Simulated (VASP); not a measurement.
Input of a VASP 6.6.1 run:

The input INCAR:

```
SYSTEM = MgO
  ALGO = Normal
  DIPOL = 0.5 0.5 0.357
  EDIFF = 1E-6
  ENCUT = 520
  GGA = PE
  GGA_COMPAT = .FALSE.
  IDIPOL = 3
  ISIF = 2
  ISMEAR = 0
  IVDW = 12
  LASPH = .TRUE.
  LCHARG = .FALSE.
  LDIPOL = .TRUE.
  LREAL = .FALSE.
  LWAVE = .FALSE.
  NBANDS = 16
  NELM = 120
  NELMDL = -8
  PREC = Accurate
  SIGMA = 0.05
```

File KPOINTS:

```
k-points
0
G
  9 9 1
  0 0 0
```

File POSCAR:

```
MgO
1.0
    3.2945171183      0.0000000000      0.0000000000
   -1.6472585592      2.8531355176      0.0000000000
    0.0000000000      0.0000000000     17.5000000000
Mg O
2 2
Direct
    0.3333333333      0.6666666667      0.2571428571
    0.8888888889      0.1111111111      0.4571428571
    0.6666666667      0.3333333333      0.2571428571
    0.5555555556      0.4444444444      0.4571428571
```

Potentials or basis: VASP PAW PBE potentials, release 64 (Mg, O).

The run is started by

```console
$ cat potpaw_PBE.64/Mg/POTCAR potpaw_PBE.64/O/POTCAR > POTCAR
$ mpirun -np 1 vasp_std > vasp.out
```

(1) Estimate the band gap on the k mesh.

(2) What does it give for the dispersion energy per atom?

(3) Estimate the largest force.

Answers

(1) 2.81 eV (least direct gap 3.32 eV).

(2) -0.118 eV.

(3) 0.103 eV/Å.

Caveat: the cell differs from its parent crystal (layers slid over each other).

The PBE+D3(BJ) single point behind this (4 atoms in its input) took 5.6 min of wall time on one MPI rank of Intel Xeon 8481C. The host was shared with other jobs.
